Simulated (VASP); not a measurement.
# Ag2BrCl (R-3m) in VASP: settings compared

Aim: see how the results for Ag2BrCl move with the level of theory and the settings. Levels: PBE, r2SCAN. Tasks: single point.

Everything below comes from runs of VASP 6.6.1. Logs are shortened: lines on timing, memory, paths and dates and some standing lists are left out, and cuts for length are marked.

## 1. The cell of the first run

It takes space group R-3m (No. 166, trigonal). Conventional cell: a = 4.015 Å, b = 4.015 Å, c = 20.092 Å, α = 90.00°, β = 90.00°, γ = 120.00°. Cl (site symmetry -3m) has 6 Ag at 2.82 Å within 3.7 Å. Within 3.8 Å of Br (site symmetry -3m) lie 6 Ag at 2.90 Å. Ag (site symmetry 3m) has 3 Cl at 2.82 Å and 3 Br at 2.90 Å within 3.7 Å.

## 2. Single point, PBE (uniaxial z strain +2.8%)

INCAR

```
SYSTEM = Ag2BrCl
PREC = Accurate
ENCUT = 520
EDIFF = 1E-7
ISMEAR = -1
SIGMA = 0.02
LREAL = .False.
LASPH = .True.
NELM = 100
ALGO = Normal
ISIF = 2
LWAVE = .False.
LCHARG = .True.
GGA = PE
LELF = .True.
LVHAR = .True.
NBANDS = 26
```

KPOINTS

```
regular mesh
0
Gamma
  8 8 8
  0 0 0
```

POSCAR

```
Ag2BrCl
1.0
    2.0076808311      1.1591350683      6.6972323496
   -2.0076808311      1.1591350683      6.6972323496
    0.0000000000     -2.3182701366      6.6972323496
Cl Br Ag
1 1 2
Direct
    1.0000000000      0.0000000000      0.0000000000
    0.5000000000      0.5000000000      0.5000000000
    0.2533778008      0.2533778008      0.2533778008
    0.7466221992      0.7466221992      0.7466221992
```

Potentials or basis: VASP PAW PBE potentials, release 64 (Cl, Br, Ag).

Run with:

```bash
$ cat potpaw_PBE.64/Cl/POTCAR potpaw_PBE.64/Br/POTCAR potpaw_PBE.64/Ag/POTCAR > POTCAR
$ mpirun -np 1 vasp_std > vasp.out
```

OUTCAR:

```text
SYSTEM = Ag2BrCl
   PREC = Accurate
   ENCUT = 520
   EDIFF = 1E-7
   ISMEAR = -1
   LREAL = .False.
   LASPH = .True.
   NELM = 100
   ISIF = 2
   GGA = PE

 ion  position               nearest neighbor table
   1  0.000  0.000  0.000-   4 2.82   4 2.82   3 2.82   3 2.82   4 2.82   3 2.82
   2  0.500  0.500  0.500-   3 2.90   3 2.90   4 2.90   4 2.90   3 2.90   4 2.90
   3  0.253  0.253  0.253-   1 2.82   1 2.82   1 2.82   2 2.90   2 2.90   2 2.90
   4  0.747  0.747  0.747-   1 2.82   1 2.82   1 2.82   2 2.90   2 2.90   2 2.90

  LATTYP: Found a trigonal (rhomboedric) cell.
 ALAT       =     7.0871219526
 COS(alpha) =     0.8394983400

  Lattice vectors:

 A1 = (   2.0076808311,   1.1591350683,   6.6972323496)
 A2 = (  -2.0076808311,   1.1591350683,   6.6972323496)
 A3 = (   0.0000000000,  -2.3182701366,   6.6972323496)

Analysis of symmetry for initial positions (statically):
=====================================================================
 Subroutine PRICEL returns:
 Original cell was already a primitive cell.

 Routine SETGRP: Setting up the symmetry group for a
 trigonal (rhombohedral) supercell.

 Subroutine GETGRP returns: Found 12 space group operations
 (whereof 12 operations were pure point group operations)
 out of a pool of 12 trial point group operations.

The static configuration has the point symmetry D_3d.

Analysis of symmetry for dynamics (positions and initial velocities):
=====================================================================
 Subroutine PRICEL returns:
 Original cell was already a primitive cell.

 Routine SETGRP: Setting up the symmetry group for a
 trigonal (rhombohedral) supercell.

 Subroutine GETGRP returns: Found 12 space group operations
 (whereof 12 operations were pure point group operations)
 out of a pool of 12 trial point group operations.

The dynamic configuration has the point symmetry D_3d.

 Subroutine INISYM returns: Found 12 space group operations
 (whereof 12 operations are pure point group operations),
 and found     1 'primitive' translations

----------------------------------------------------------------------------------------

                                     Primitive cell

  volume of cell :      93.5137

  direct lattice vectors                    reciprocal lattice vectors
     2.007680831  1.159135068  6.697232350     0.249043569  0.143785372  0.049771804
    -2.007680831  1.159135068  6.697232350    -0.249043569  0.143785372  0.049771804
     0.000000000 -2.318270137  6.697232350     0.000000000 -0.287570743  0.049771804

  length of vectors
     7.087121953  7.087121953  7.087121953     0.291846132  0.291846132  0.291846132

  position of ions in fractional coordinates (direct lattice)
     0.000000000  0.000000000  0.000000000
     0.500000000  0.500000000  0.500000000
     0.253377801  0.253377801  0.253377801
     0.746622199  0.746622199  0.746622199

  ion indices of the primitive-cell ions
   primitive index   ion index
                 1           1
                 2           2
                 3           3
                 4           4

----------------------------------------------------------------------------------------

 KPOINTS: regular mesh

Automatic generation of k-mesh.
 Grid dimensions read from file:
 generate k-points for:    8    8    8

 Generating k-lattice:

  Cartesian coordinates                     Fractional coordinates (reciprocal lattice)
     0.031130446  0.017973171  0.006221475     0.125000000  0.000000000  0.000000000
    -0.031130446  0.017973171  0.006221475     0.000000000  0.125000000  0.000000000
     0.000000000 -0.035946343  0.006221475     0.000000000  0.000000000  0.125000000

  Length of vectors
     0.036480767  0.036480767  0.036480767

  Shift w.r.t. Gamma in fractional coordinates (k-lattice)
     0.000000000  0.000000000  0.000000000

 Subroutine IBZKPT returns following result:
 ===========================================

 Found     65 irreducible k-points:

 Following reciprocal coordinates:
            Coordinates               Weight
  0.000000  0.000000  0.000000      1.000000
  0.125000  0.000000 -0.000000      6.000000
  0.250000  0.000000 -0.000000      6.000000
  0.375000  0.000000 -0.000000      6.000000
  0.500000  0.000000 -0.000000      3.000000
  0.125000  0.125000  0.000000      6.000000
[... 16 lines left out ...]
  0.250000  0.125000  0.125000      6.000000
  0.375000  0.125000  0.125000      6.000000
 [... further k-points ...]
   k-points           NKPTS =     65   k-points in BZ     NKDIM =     65   number of bands    NBANDS=     26
   number of dos      NEDOS =    301   number of ions     NIONS =      4
   total plane-waves  NPLWV = 157464
   dimension x,y,z NGX =    54 NGY =   54 NGZ =   54
   dimension x,y,z NGXF=   108 NGYF=  108 NGZF=  108
   ions per type =               1   1   2
   NGX,Y,Z   is equivalent  to a cutoff of  12.67, 12.67, 12.67 a.u.
   NGXF,Y,Z  is equivalent  to a cutoff of  25.33, 25.33, 25.33 a.u.
 SYSTEM =  Ag2BrCl
   PREC   = accura    normal or accurate (medium, high low for compatibility)
   ISTART =      0    job   : 0-new  1-cont  2-samecut
   ICHARG =      2    charge: 1-file 2-atom 10-const
   ISPIN  =      1    spin polarized calculation?
   LNONCOLLINEAR =      F non collinear calculations
   LSORBIT =      F    spin-orbit coupling
   LASPH  =      T    aspherical Exc in radial PAW
   ENCUT  =  520.0 eV  38.22 Ry    6.18 a.u.  13.18 13.18 13.18*2*pi/ulx,y,z
   NELM   =    100;   NELMIN=  2; NELMDL= -5     # of ELM steps
   EDIFF  = 0.1E-06   stopping-criterion for ELM
   LREAL  =      F    real-space projection
   EDIFFG = 0.1E-05   stopping-criterion for IOM
   NSW    =      0    number of steps for IOM
   IBRION =     -1    ionic relax: 0-MD 1-quasi-New 2-CG
   NFREE  =      0    steps in history (QN), initial steepest desc. (CG)
   ISIF   =      2    stress and relaxation
   ISYM   =      2    0-nonsym 1-usesym 2-fastsym
   POTIM  = 0.5000    time-step for ionic-motion
   TEBEG  =    0.0;   TEEND  =   0.0 temperature during run
   PSTRESS=    0.0 pullay stress
   NELECT =      36.0000    total number of electrons
   NUPDOWN=      -1.0000    fix difference up-down
   EMIN   =  10.00;   EMAX   =-10.00  energy-range for DOS
   EFERMI =   0.00;   METHOD = LEGACY
   ISMEAR =    -1;   SIGMA  =   0.02  broadening in eV -4-tet -1-fermi 0-gaus
   EFERMI_NEDOS =   21; number of points for ismear=-14 and -15
   IALGO  =     38    algorithm
   IMIX   =      4    mixing-type and parameters
     AMIX     =   0.40;   BMIX     =  1.00
     AMIX_MAG =   1.60;   BMIX_MAG =  1.00
  volume/ion in A,a.u.               =      23.38       157.77
  Fermi-wavevector in a.u.,A,eV,Ry     =   1.190924  2.250519 19.297128  1.418299
  Thomas-Fermi vector in A             =   2.326997
   LORBIT       =      0    0 simple, 1 ext, 2 COOP (PROOUT), +10 PAW based schemes
   GGA     = PE    functional components
   LHFCALC =     F    Hartree Fock is set to
   AEXX    =    0.0000 exact exchange contribution
   IVDW    =     0    specifies the selected vdW correction
   LEPSILON=     F    determine dielectric tensor
   LRPA    =     F    only Hartree local field effects (RPA)
 non-spin polarized calculation
  energy-cutoff  :      520.00
  volume of cell :       93.51
 maximum number of plane-waves:      2556
 NGX is ok and might be reduce to    54
   NGX = 27   NGY = 27   NGZ = 27

 number of electron      36.0000002 magnetization

 Free energy of the ion-electron system (eV)
  ---------------------------------------------------
  ext. energy  EPLUGINS =         0.00000000
  ---------------------------------------------------
  free energy    TOTEN  =       -10.38961808 eV

  energy without entropy =      -10.38961808  energy(sigma->0) =      -10.38961808

 E-fermi :   3.6504     XC(G=0):  -9.7111

 val. band max:        3.2511692538   @ k =   0.0000   0.0000   0.0000
 cond. band min:       4.0098055285   @ k =   0.0000   0.0000   0.0000
 fundamental gap:      0.7586362746
 Fermi energy:         3.6504367188

 k-point     1 :       0.0000    0.0000    0.0000
  band No.  band energies     occupation
      1     -11.6638      2.00000
      2     -11.2140      2.00000
      3      -1.7191      2.00000
      4      -0.6686      2.00000
      5      -0.6686      2.00000
      6       0.7492      2.00000
[... 18 lines left out ...]
     25      13.7042      0.00000
     26      13.7042      0.00000

 k-point     2 :       0.1250    0.0000   -0.0000
  band No.  band energies     occupation
      1     -11.6195      2.00000
      2     -11.1962      2.00000
      3      -1.5721      2.00000
      4      -0.6438      2.00000
      5      -0.6411      2.00000
      6       0.1036      2.00000
[... 18 lines left out ...]
     25      13.1033      0.00000
     26      13.2978      0.00000

 k-point     3 :       0.2500    0.0000   -0.0000
  band No.  band energies     occupation
      1     -11.5142      2.00000
      2     -11.1468      2.00000
      3      -1.2432      2.00000
      4      -0.7879      2.00000
      5      -0.5770      2.00000
      6      -0.4527      2.00000
[... 18 lines left out ...]
     25      11.7010      0.00000
     26      12.6630      0.00000

 k-point     4 :       0.3750    0.0000   -0.0000
  band No.  band energies     occupation
      1     -11.4135      2.00000
      2     -11.0853      2.00000
      3      -1.1900      2.00000
      4      -0.9718      2.00000
      5      -0.5889      2.00000
      6      -0.5155      2.00000
[... 18 lines left out ...]
     25      12.0223      0.00000
     26      12.3654      0.00000

 k-point     5 :       0.5000    0.0000   -0.0000
  band No.  band energies     occupation
      1     -11.3739      2.00000
      2     -11.0554      2.00000
      3      -1.2220      2.00000
      4      -1.0383      2.00000
      5      -0.6393      2.00000
      6      -0.4890      2.00000
[... 18 lines left out ...]
     25      12.0179      0.00000
     26      12.3331      0.00000

 k-point     6 :       0.1250    0.1250    0.0000
  band No.  band energies     occupation
      1     -11.6162      2.00000
      2     -11.2002      2.00000
      3      -1.5464      2.00000
      4      -0.6671      2.00000
      5      -0.5931      2.00000
      6       0.2688      2.00000
[... 427 lines left out ...]
 k-point    21 :       0.5000    0.5000    0.0000
  band No.  band energies     occupation
      1     -11.3737      2.00000
      2     -11.0544      2.00000
      3      -1.7002      2.00000
      4      -0.8162      2.00000
      5      -0.6947      2.00000
      6      -0.6910      2.00000
[... 18 lines left out ...]
     25      11.9744      0.00000
     26      14.2565      0.00000

 k-point    22 :       0.1250    0.1250    0.1250
  band No.  band energies     occupation
      1     -11.6531      2.00000
      2     -11.2269      2.00000
      3      -1.6509      2.00000
      4      -0.6427      2.00000
      5      -0.6427      2.00000
      6       0.6147      2.00000
[... 18 lines left out ...]
     25      13.6397      0.00000
     26      13.6397      0.00000

 k-point    23 :       0.2500    0.1250    0.1250
  band No.  band energies     occupation
      1     -11.6047      2.00000
      2     -11.2138      2.00000
      3      -1.4956      2.00000
      4      -0.6418      2.00000
      5      -0.5731      2.00000
      6      -0.1202      2.00000
[... 18 lines left out ...]
     25      12.5953      0.00000
     26      13.0924      0.00000

 k-point    24 :       0.3750    0.1250    0.1250
  band No.  band energies     occupation
      1     -11.5032      2.00000
      2     -11.1591      2.00000
      3      -1.2893      2.00000
      4      -0.8713      2.00000
      5      -0.6175      2.00000
      6      -0.3556      2.00000
[... 18 lines left out ...]
     25      11.6891      0.00000
     26      12.9333      0.00000

 [... further k-points ...]

------------------------ aborting loop because EDIFF is reached ----------------------------------------

  FORCE on cell =-STRESS in cart. coord.  units (eV):
  Direction    XX          YY          ZZ          XY          YZ          ZX
  --------------------------------------------------------------------------------------
  -------------------------------------------------------------------------------------
  Total        0.1315077      0.1315077     -0.0938637      0.0000000      0.0000000      0.0000000
  in kB        2.2531305      2.2531305     -1.6081730      0.0000000      0.0000000      0.0000000
  external PRESSURE =       0.9660294 kB  Pullay stress =       0.0000000 kB

 VOLUME and BASIS-vectors are now :
 -----------------------------------------------------------------------------
  energy-cutoff  :      520.00
  volume of cell :       93.51
      direct lattice vectors                 reciprocal lattice vectors
     2.007680831  1.159135068  6.697232350     0.249043569  0.143785372  0.049771804
    -2.007680831  1.159135068  6.697232350    -0.249043569  0.143785372  0.049771804
     0.000000000 -2.318270137  6.697232350     0.000000000 -0.287570743  0.049771804

 POSITION                                       TOTAL-FORCE (eV/Angst)
 -----------------------------------------------------------------------------------
      0.00000      0.00000      0.00000         0.000000      0.000000      0.000000
      0.00000      0.00000     10.04585        -0.000000      0.000000      0.000000
      0.00000      0.00000      5.09079         0.000000      0.000000     -0.033079
      0.00000      0.00000     15.00091         0.000000     -0.000000      0.033079
 -----------------------------------------------------------------------------------
    total drift:                               -0.000000     -0.000000      0.000000

  FREE ENERGIE OF THE ION-ELECTRON SYSTEM (eV)
  ---------------------------------------------------
  free  energy   TOTEN  =       -10.3896180777 eV

  energy  without entropy=      -10.3896180776  energy(sigma->0) =      -10.38961808
```

Wall time 7.1 min (1 thread of Intel Xeon Platinum 8259CL at 2.50GHz (Skylake/Cascade Lake), shared host); peak memory 0.47 GiB.

Results:

```
Free energy            : -10.3896 eV
Pressure               : 0.1 GPa
Largest force          : 0.033 eV/Å
Band gap on the k mesh : 0.76 eV
```

Forces in eV/Å, atoms in the order of the input:
```
Cl   0.000  0.000  0.000
Br   0.000  0.000  0.000
Ag   0.000  0.000 -0.033
Ag   0.000  0.000  0.033
```

Levels at points of the mesh, in eV from the valence-band top:
```tsv
k point	band 14	band 15	band 16	band 17	band 18	band 19	band 20	band 21	band 22	band 23
(0.00, 0.00, 0.00)	-1.95	-1.95	-1.90	0.00	0.00	0.76	4.16	6.29	7.40	7.40
(0.50, 0.00, 0.00)	-1.89	-1.25	-1.15	-0.98	-0.80	3.47	3.85	6.09	6.50	7.55
(0.50, 0.50, 0.00)	-2.08	-2.02	-1.86	-0.02	-0.01	2.03	4.05	6.26	7.16	7.31
(0.50, 0.50, 0.50)	-2.04	-0.96	-0.96	-0.53	-0.53	2.83	2.83	7.24	7.54	8.78
```

Caveat: the cell differs from its parent crystal (uniaxial z strain +2.8%).

## 3. Single point, r2SCAN (uniaxial z strain +2.8%)

POSCAR is that of step 2.

INCAR.step1

```
SYSTEM = Ag2BrCl
ALGO = Normal
EDIFF = 1E-4
ENCUT = 520
GGA = PE
ISMEAR = 0
LASPH = .True.
LCHARG = .False.
LREAL = .False.
LWAVE = .True.
NBANDS = 26
NELM = 100
PREC = Accurate
SIGMA = 0.01
```

INCAR.step2

```
SYSTEM = Ag2BrCl
ALGO = Normal
EDIFF = 1E-6
ENCUT = 520
ISIF = 2
ISMEAR = 0
ISTART = 1
LASPH = .True.
LCHARG = .False.
LMIXTAU = .True.
LREAL = .False.
LWAVE = .False.
METAGGA = R2SCAN
NBANDS = 26
NELM = 100
PREC = Accurate
SIGMA = 0.01
```

KPOINTS

```
k-points
0
Gamma
  8 8 8
  0 0 0
```

Potentials or basis: VASP PAW PBE potentials, release 64 (Cl, Br, Ag).

Run with:

```bash
$ cat potpaw_PBE.64/Cl/POTCAR potpaw_PBE.64/Br/POTCAR potpaw_PBE.64/Ag/POTCAR > POTCAR
$ cp INCAR.step1 INCAR
$ mpirun -np 1 vasp_std > vasp.out
$ cp INCAR.step2 INCAR
$ mpirun -np 1 vasp_std > vasp.out
```

Wall time 25 min (1 thread of Intel Xeon Platinum 8259CL at 2.50GHz (Skylake/Cascade Lake), shared host); peak memory 0.53 GiB.

It converged, with:

```
Free energy            : -64.1335 eV
Pressure               : -1.3 GPa
Band gap on the k mesh : 1.29 eV
```

Stress tensor (GPa, compression positive):
```
-1.16  0.00  0.00
 0.00 -1.16  0.00
 0.00  0.00 -1.57
```

Levels at points of the mesh, in eV from the valence-band top:
```
           k point  band 15  band 16  band 17  band 18  band 19  band 20  band 21  band 22
(0.00, 0.00, 0.00)    -2.04    -1.89     0.00     0.00     1.29     4.65     6.91     8.01
(0.50, 0.00, 0.00)    -1.23    -1.15    -0.95    -0.80     4.03     4.39     6.59     6.98
(0.50, 0.50, 0.00)    -1.98    -1.84    -0.02    -0.01     2.57     4.53     6.87     7.76
(0.50, 0.50, 0.50)    -0.96    -0.96    -0.54    -0.54     3.30     3.38     7.75     8.06
```

Caveat: the cell differs from its parent crystal (uniaxial z strain +2.8%); the PAW data sets were made with another functional, which shifts forces and pressure a little. A k mesh can miss the band edges.
